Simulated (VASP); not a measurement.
# MgF2 (P4_2/mnm) in VASP: notebook

Runs on MgF2. Level: r2SCAN. Tasks: dielectric tensor.

Everything below comes from runs of VASP 6.6.1. Logs are shortened: lines on timing, memory, paths and dates and some standing lists are left out, and cuts for length are marked.

## 1. The cell of the first run

The structure is tetragonal, space group P4_2/mnm (No. 136). The conventional cell has a = 4.807 Å, b = 4.807 Å, c = 2.982 Å, α = 90.00°, β = 90.00°, γ = 90.00°. Within 2.6 Å of Mg (site symmetry mmm) lie 6 F at 2.00 to 2.07 Å. Within 2.7 Å of F (site symmetry m2m) lie 3 Mg at 2.00 to 2.07 Å and 1 F at 2.67 Å.

## 2. Dielectric tensor, r2SCAN (epitaxial xy strain +4.0%)

The input, INCAR:

```
SYSTEM = MgF2
ALGO = Normal ; EDIFF = 1E-8
ENCUT = 580 ; GGA_COMPAT = .False.
ISIF = 2 ; ISMEAR = 0
LASPH = .True. ; LCALCEPS = .True.
LCHARG = .False. ; LMIXTAU = .True.
LREAL = .False. ; LWAVE = .False.
METAGGA = R2SCAN ; NELM = 120
PREC = Accurate ; SIGMA = 0.01
```

The input, KPOINTS:

```
k-points
0
Gamma
  4 4 8
  0 0 0
```

The input, POSCAR:

```
MgF2
1.0
    4.8068966344      0.0000000000      0.0000000000
    0.0000000000      4.8068966344      0.0000000000
    0.0000000000      0.0000000000      2.9815746277
Mg F
2 4
Direct
    0.0000000000      0.0000000000      0.0000000000
    0.5000000000      0.5000000000      0.5000000000
    0.3039688291      0.3039688291      0.0000000000
    0.1960311709      0.8039688291      0.5000000000
    0.8039688291      0.1960311709      0.5000000000
    0.6960311709      0.6960311709      0.0000000000
```

Potentials or basis: VASP PAW PBE potentials, release 64 (Mg, F).

Started as:

```bash
$ cat potpaw_PBE.64/Mg/POTCAR potpaw_PBE.64/F/POTCAR > POTCAR
$ mpirun -np 1 vasp_std > vasp.out
```

OUTCAR:

```text
SYSTEM = MgF2
   EDIFF = 1E-8
   ENCUT = 580
   ISIF = 2
   ISMEAR = 0
   LASPH = .True.
   LREAL = .False.
   METAGGA = R2SCAN
   NELM = 120
   PREC = Accurate

 ion  position               nearest neighbor table
   1  0.000  0.000  0.000-   4 2.00   5 2.00   4 2.00   5 2.00   3 2.07   6 2.07
   2  0.500  0.500  0.500-   3 2.00   6 2.00   3 2.00   6 2.00   5 2.07   4 2.07
   3  0.304  0.304  0.000-   2 2.00   2 2.00   1 2.07
   4  0.196  0.804  0.500-   1 2.00   1 2.00   2 2.07
   5  0.804  0.196  0.500-   1 2.00   1 2.00   2 2.07
   6  0.696  0.696  0.000-   2 2.00   2 2.00   1 2.07

  LATTYP: Found a simple tetragonal cell.
 ALAT       =     4.8068966344
 C/A-ratio  =     0.6202701773

  Lattice vectors:

 A1 = (   4.8068966344,   0.0000000000,   0.0000000000)
 A2 = (   0.0000000000,   4.8068966344,   0.0000000000)
 A3 = (   0.0000000000,   0.0000000000,   2.9815746277)

Analysis of symmetry for initial positions (statically):
=====================================================================
 Subroutine PRICEL returns:
 Original cell was already a primitive cell.

 Routine SETGRP: Setting up the symmetry group for a
 simple tetragonal supercell.

 Subroutine GETGRP returns: Found 16 space group operations
 (whereof  8 operations were pure point group operations)
 out of a pool of 16 trial point group operations.

The static configuration has the point symmetry D_2h.
 The point group associated with its full space group is D_4h.

Analysis of symmetry for dynamics (positions and initial velocities):
=====================================================================
 Subroutine PRICEL returns:
 Original cell was already a primitive cell.

 Routine SETGRP: Setting up the symmetry group for a
 simple tetragonal supercell.

 Subroutine GETGRP returns: Found 16 space group operations
 (whereof  8 operations were pure point group operations)
 out of a pool of 16 trial point group operations.

The dynamic configuration has the point symmetry D_2h.
 The point group associated with its full space group is D_4h.

 Subroutine INISYM returns: Found 16 space group operations
 (whereof  8 operations are pure point group operations),
 and found     1 'primitive' translations

----------------------------------------------------------------------------------------

                                     Primitive cell

  volume of cell :      68.8930

  direct lattice vectors                    reciprocal lattice vectors
     4.806896634  0.000000000  0.000000000     0.208034430  0.000000000  0.000000000
     0.000000000  4.806896634  0.000000000     0.000000000  0.208034430  0.000000000
     0.000000000  0.000000000  2.981574628     0.000000000  0.000000000  0.335393248

  length of vectors
     4.806896634  4.806896634  2.981574628     0.208034430  0.208034430  0.335393248

  position of ions in fractional coordinates (direct lattice)
     0.000000000  0.000000000  0.000000000
     0.500000000  0.500000000  0.500000000
     0.303968829  0.303968829  0.000000000
     0.196031171  0.803968829  0.500000000
     0.803968829  0.196031171  0.500000000
     0.696031171  0.696031171  0.000000000

  ion indices of the primitive-cell ions
   primitive index   ion index
                 1           1
                 2           2
                 3           3
                 4           4
                 5           5
                 6           6

----------------------------------------------------------------------------------------

 KPOINTS: k-points

Automatic generation of k-mesh.
 Grid dimensions read from file:
 generate k-points for:    4    4    8

 Generating k-lattice:

  Cartesian coordinates                     Fractional coordinates (reciprocal lattice)
     0.052008607  0.000000000  0.000000000     0.250000000  0.000000000  0.000000000
[... 57 lines left out ...]
   ENCUT  =  580.0 eV  42.63 Ry    6.53 a.u.   9.44  9.44  5.85*2*pi/ulx,y,z
   NELM   =    120;   NELMIN=  2; NELMDL= -5     # of ELM steps
   EDIFF  = 0.1E-07   stopping-criterion for ELM
   LREAL  =      F    real-space projection
   EDIFFG = 0.1E-06   stopping-criterion for IOM
   NSW    =      0    number of steps for IOM
   IBRION =     -1    ionic relax: 0-MD 1-quasi-New 2-CG
   NFREE  =      0    steps in history (QN), initial steepest desc. (CG)
   ISIF   =      2    stress and relaxation
   ISYM   =      2    0-nonsym 1-usesym 2-fastsym
   POTIM  = 0.5000    time-step for ionic-motion
   TEBEG  =    0.0;   TEEND  =   0.0 temperature during run
   PSTRESS=    0.0 pullay stress
   NELECT =      32.0000    total number of electrons
   NUPDOWN=      -1.0000    fix difference up-down
   EMIN   =  10.00;   EMAX   =-10.00  energy-range for DOS
   EFERMI =   0.00;   METHOD = LEGACY
   ISMEAR =     0;   SIGMA  =   0.01  broadening in eV -4-tet -1-fermi 0-gaus
   EFERMI_NEDOS =   21; number of points for ismear=-14 and -15
   IALGO  =     38    algorithm
   IMIX   =      4    mixing-type and parameters
     AMIX     =   0.40;   BMIX     =  1.00
     AMIX_MAG =   1.60;   BMIX_MAG =  1.00
  volume/ion in A,a.u.               =      11.48        77.49
  Fermi-wavevector in a.u.,A,eV,Ry     =   1.267846  2.395881 21.870450  1.607433
  Thomas-Fermi vector in A             =   2.400972
   LORBIT       =      0    0 simple, 1 ext, 2 COOP (PROOUT), +10 PAW based schemes
   METAGGA = R2SCAN    functional components
   LHFCALC =     F    Hartree Fock is set to
   AEXX    =    0.0000 exact exchange contribution
   IVDW    =     0    specifies the selected vdW correction
   LEPSILON=     F    determine dielectric tensor
   LRPA    =     F    only Hartree local field effects (RPA)
   LRPA       =     F
 non-spin polarized calculation
 Gauss-broadening in eV      SIGMA  =   0.01
  energy-cutoff  :      580.00
  volume of cell :       68.89
 maximum number of plane-waves:      2216
 NGX is ok and might be reduce to    40

 Total electronic dipole moment: p[elc]=(    -0.00000    -0.00000     0.00000 ) |e| Angst

 number of electron      32.0000004 magnetization

 Free energy of the ion-electron system (eV)
  ---------------------------------------------------
  ext. energy  EPLUGINS =         0.00000000
  ---------------------------------------------------
  free energy    TOTEN  =       -43.71094504 eV

  energy without entropy =      -43.71094504  energy(sigma->0) =      -43.71094504

 E-fermi :  -2.1516     XC(G=0):  -9.9515

 val. band max:       -2.2220156822   @ k =   0.0000   0.0000   0.0000
 cond. band min:   10000.0000000000   @ k =   0.0000   0.0000   0.0000
 fundamental gap:  10002.2220156822
 Fermi energy:        -2.1515580635

 k-point     1 :       0.0000    0.0000    0.0000
  band No.  band energies     occupation
      1     -23.9013      2.00000
      2     -23.2539      2.00000
      3     -23.2539      2.00000
      4     -23.1674      2.00000
      5      -6.1110      2.00000
      6      -4.5213      2.00000
[... 541 lines left out ...]
     19   10000.0000      0.00000
     20   10000.0000      0.00000

 [... further k-points ...]

------------------------ aborting loop because EDIFF is reached ----------------------------------------

            Ionic dipole moment: p[ion]=(    -4.80690    -4.80690   -23.85260 ) |e| Angst

 Total electronic dipole moment: p[elc]=(    -0.00000     0.00000     0.00343 ) |e| Angst

 MACROSCOPIC STATIC DIELECTRIC TENSOR (including local field effects)
 ------------------------------------------------------
           1.888636     0.000000     0.000000
          -0.000000     1.888636     0.000000
           0.000000     0.000000     1.899814
 ------------------------------------------------------

 PIEZOELECTRIC TENSOR (including local field effects) (e Angst)
          XX          YY          ZZ          XY          YZ          ZX
  --------------------------------------------------------------------------------
  x     0.00000     0.00000     0.00000     0.00000     0.00000     0.00000
  y     0.00000     0.00000     0.00000     0.00000     0.00000     0.00000
  z     0.00000     0.00000     0.00000     0.00000     0.00000     0.00000

 PIEZOELECTRIC TENSOR (including local field effects) (C/m^2)
          XX          YY          ZZ          XY          YZ          ZX
  --------------------------------------------------------------------------------
  x     0.00000     0.00000     0.00000     0.00000     0.00000     0.00000
  y     0.00000     0.00000     0.00000     0.00000     0.00000     0.00000
  z     0.00000     0.00000     0.00000     0.00000     0.00000     0.00000

 BORN EFFECTIVE CHARGES (including local field effects) (in |e|, cummulative output)
 ---------------------------------------------------------------------------------
 ion    1
    1     1.98739     0.05268     0.00000
    2     0.05268     1.98739     0.00000
    3     0.00000     0.00000     2.04479
 ion    2
    1     1.98739    -0.05268     0.00000
    2    -0.05268     1.98739     0.00000
    3     0.00000     0.00000     2.04479
 ion    3
    1    -0.99369    -0.21924     0.00000
    2    -0.21924    -0.99369     0.00000
    3     0.00000     0.00000    -1.02240
 ion    4
    1    -0.99369     0.21924     0.00000
    2     0.21924    -0.99369     0.00000
    3     0.00000     0.00000    -1.02240
 ion    5
    1    -0.99369     0.21924     0.00000
    2     0.21924    -0.99369     0.00000
    3     0.00000     0.00000    -1.02240
 ion    6
    1    -0.99369    -0.21924     0.00000
    2    -0.21924    -0.99369     0.00000
    3     0.00000     0.00000    -1.02240

  FORCE on cell =-STRESS in cart. coord.  units (eV):
  Direction    XX          YY          ZZ          XY          YZ          ZX
  --------------------------------------------------------------------------------------
  -------------------------------------------------------------------------------------
  Total       -3.4376470     -3.4376470     -0.5321275      0.0000000      0.0000000      0.0000000
  in kB      -79.9459757    -79.9459757    -12.3751661      0.0000000      0.0000000      0.0000000
  external PRESSURE =     -57.4223725 kB  Pullay stress =       0.0000000 kB

 VOLUME and BASIS-vectors are now :
 -----------------------------------------------------------------------------
  energy-cutoff  :      580.00
  volume of cell :       68.89
      direct lattice vectors                 reciprocal lattice vectors
     4.806896634  0.000000000  0.000000000     0.208034430  0.000000000  0.000000000
     0.000000000  4.806896634  0.000000000     0.000000000  0.208034430  0.000000000
     0.000000000  0.000000000  2.981574628     0.000000000  0.000000000  0.335393248

 POSITION                                       TOTAL-FORCE (eV/Angst)
 -----------------------------------------------------------------------------------
      0.00000      0.00000      0.00000         0.000000     -0.000000     -0.000000
      2.40345      2.40345      1.49079         0.000000     -0.000000     -0.000000
      1.46115      1.46115      0.00000         0.007867      0.007867      0.000000
      0.94230      3.86460      1.49079        -0.007867      0.007867     -0.000000
      3.86460      0.94230      1.49079         0.007867     -0.007867     -0.000000
      3.34575      3.34575      0.00000        -0.007867     -0.007867     -0.000000
 -----------------------------------------------------------------------------------
    total drift:                                0.000000     -0.000000      0.000000

  FREE ENERGIE OF THE ION-ELECTRON SYSTEM (eV)
  ---------------------------------------------------
  free  energy   TOTEN  =       -43.7109450371 eV

  energy  without entropy=      -43.7109450371  energy(sigma->0) =      -43.71094504
```

Run time: 16 min. Hardware: 1 thread of Intel Xeon 6975P-C (Granite Rapids), shared host; peak memory 0.42 GiB.

What came out:

| Property | Result |
| --- | --- |
| Band gap on the k mesh | 7.72 eV |
| Electronic dielectric tensor (diagonal) | 1.89, 1.89, 1.90 |
| Born charges (mean of the diagonal) | Mg +2.01; F -1.00 e |

Electronic dielectric tensor:
```
1.89 0.00 0.00
0.00 1.89 0.00
0.00 0.00 1.90
```

Born effective charge tensors (e):
atom 1, Mg
```
1.99 0.05 0.00
0.05 1.99 0.00
0.00 0.00 2.04
```
atom 2, Mg
```
 1.99 -0.05  0.00
-0.05  1.99  0.00
 0.00  0.00  2.04
```
atom 3, F
```
-0.99 -0.22  0.00
-0.22 -0.99  0.00
 0.00  0.00 -1.02
```
atom 4, F
```
-0.99  0.22  0.00
 0.22 -0.99  0.00
 0.00  0.00 -1.02
```
atom 5, F
```
-0.99  0.22  0.00
 0.22 -0.99  0.00
 0.00  0.00 -1.02
```
atom 6, F
```
-0.99 -0.22  0.00
-0.22 -0.99  0.00
 0.00  0.00 -1.02
```

Dipole moments of the cell (e·Å, modulo the quantum): ionic -4.807, -4.807, -23.853; electronic 0.000, 0.000, 0.003

Caveat: the cell differs from its parent crystal (epitaxial xy strain +4.0%); the structure was generated, so it needn't be the stable form of MgF2; the PAW data sets were made with another functional, which shifts forces and pressure a little.

## 3. Dielectric tensor, r2SCAN (epitaxial xy strain +3.0%)

The input, INCAR:

```
PREC = Accurate
ENCUT = 580
EDIFF = 1E-8
ISMEAR = 0
SIGMA = 0.01
LREAL = False
LASPH = True
NELM = 120
ALGO = Normal
ISIF = 2
LWAVE = False
LCHARG = False
METAGGA = R2SCAN
LMIXTAU = True
LCALCEPS = True
GGA_COMPAT = False
```

The input, KPOINTS:

```
regular mesh
0
Gamma
  4 4 8
```

The input, POSCAR:

```
MgF2
1.0
    4.7606764744      0.0000000000      0.0000000000
    0.0000000000      4.7606764744      0.0000000000
    0.0000000000      0.0000000000      2.9954670586
Mg F
2 4
Direct
    0.0000000000      0.0000000000      0.0000000000
    0.5000000000      0.5000000000      0.5000000000
    0.3034110595      0.3034110595      0.0000000000
    0.1965889405      0.8034110595      0.5000000000
    0.8034110595      0.1965889405      0.5000000000
    0.6965889405      0.6965889405      0.0000000000
```

Potentials or basis: VASP PAW PBE potentials, release 64 (Mg, F).

Started as:

```bash
$ cat potpaw_PBE.64/Mg/POTCAR potpaw_PBE.64/F/POTCAR > POTCAR
$ mpirun -np 1 vasp_std > vasp.out
```

OUTCAR:

```text
PREC = Accurate
   ENCUT = 580
   EDIFF = 1E-8
   ISMEAR = 0
   LREAL = False
   LASPH = True
   NELM = 120
   ISIF = 2
   METAGGA = R2SCAN

 ion  position               nearest neighbor table
   1  0.000  0.000  0.000-   4 2.00   5 2.00   4 2.00   5 2.00   3 2.04   6 2.04
   2  0.500  0.500  0.500-   3 2.00   6 2.00   3 2.00   6 2.00   5 2.04   4 2.04
   3  0.303  0.303  0.000-   2 2.00   2 2.00   1 2.04
   4  0.197  0.803  0.500-   1 2.00   1 2.00   2 2.04
   5  0.803  0.197  0.500-   1 2.00   1 2.00   2 2.04
   6  0.697  0.697  0.000-   2 2.00   2 2.00   1 2.04

[... 818 lines left out ...]
  -------------------------------------------------------------------------------------
  Total       -2.7745681     -2.7745681     -0.5382691      0.0000000      0.0000000      0.0000000
  in kB      -65.4793083    -65.4793083    -12.7030535      0.0000000      0.0000000      0.0000000
  external PRESSURE =     -47.8872234 kB  Pullay stress =       0.0000000 kB

 VOLUME and BASIS-vectors are now :
 -----------------------------------------------------------------------------
  energy-cutoff  :      580.00
  volume of cell :       67.89
      direct lattice vectors                 reciprocal lattice vectors
     4.760676474  0.000000000  0.000000000     0.210054181  0.000000000  0.000000000
     0.000000000  4.760676474  0.000000000     0.000000000  0.210054181  0.000000000
     0.000000000  0.000000000  2.995467059     0.000000000  0.000000000  0.333837756

 POSITION                                       TOTAL-FORCE (eV/Angst)
 -----------------------------------------------------------------------------------
      0.00000      0.00000      0.00000         0.000000      0.000000     -0.000000
      2.38034      2.38034      1.49773         0.000000      0.000000     -0.000000
      1.44444      1.44444      0.00000         0.006799      0.006799      0.000000
      0.93590      3.82478      1.49773        -0.006799      0.006799      0.000000
      3.82478      0.93590      1.49773         0.006799     -0.006799     -0.000000
      3.31623      3.31623      0.00000        -0.006799     -0.006799     -0.000000
 -----------------------------------------------------------------------------------
    total drift:                                0.000000      0.000000      0.000000

  FREE ENERGIE OF THE ION-ELECTRON SYSTEM (eV)
  ---------------------------------------------------
  free  energy   TOTEN  =       -43.7652301870 eV

  energy  without entropy=      -43.7652301870  energy(sigma->0) =      -43.76523019
```

It took 14 min on 1 thread of Intel Xeon 6975P-C (Granite Rapids), shared host; peak memory 0.48 GiB.

What came out:

```yaml
Band_gap_on_the_k_mesh: 7.80 eV
Electronic_dielectric_tensor_diagonal: 1.89, 1.89, 1.91
Born_charges_mean_of_the_diagonal: Mg +2.00; F -1.00 e
```

Levels at points of the mesh, in eV from the valence-band top:
| k point | band 14 | band 15 | band 16 | band 17 | band 18 | band 19 |
| --- | --- | --- | --- | --- | --- | --- |
| (0.00, 0.00, 0.00) | -0.35 | -0.35 | 0.00 | 7.80 | 13.10 | 13.10 |
| (0.50, 0.00, 0.00) | -0.88 | -0.38 | -0.38 | 10.16 | 10.16 | 14.41 |
| (0.50, 0.50, 0.00) | -0.93 | -0.79 | -0.79 | 11.86 | 11.86 | 11.95 |
| (0.00, 0.00, 0.50) | -1.04 | -0.83 | -0.83 | 12.74 | 12.74 | 15.98 |
| (0.50, 0.00, 0.50) | -0.74 | -0.65 | -0.65 | 13.51 | 13.51 | 14.40 |
| (0.50, 0.50, 0.50) | -0.60 | -0.51 | -0.51 | 13.98 | 13.98 | 14.11 |

Electronic dielectric tensor:
```
1.89 0.00 0.00
0.00 1.89 0.00
0.00 0.00 1.91
```

Born effective charge tensors (e):
atom 1, Mg
```
1.98 0.05 0.00
0.05 1.98 0.00
0.00 0.00 2.05
```
atom 2, Mg
```
 1.98 -0.05  0.00
-0.05  1.98  0.00
 0.00  0.00  2.05
```
atom 3, F
```
-0.99 -0.21  0.00
-0.21 -0.99  0.00
 0.00  0.00 -1.02
```
atom 4, F
```
-0.99  0.21  0.00
 0.21 -0.99  0.00
 0.00  0.00 -1.02
```
atom 5, F
```
-0.99  0.21  0.00
 0.21 -0.99  0.00
 0.00  0.00 -1.02
```
atom 6, F
```
-0.99 -0.21  0.00
-0.21 -0.99  0.00
 0.00  0.00 -1.02
```

Dipole moments of the cell (e·Å, modulo the quantum): ionic -4.761, -4.761, -23.964; electronic 0.000, 0.000, 0.003

Caveat: the cell differs from its parent crystal (epitaxial xy strain +3.0%); the structure was generated, so it needn't be the stable form of MgF2; the PAW data sets were made with another functional, which shifts forces and pressure a little.

The gap in the log of VASP goes by the Fermi energy; the results here count the filled bands.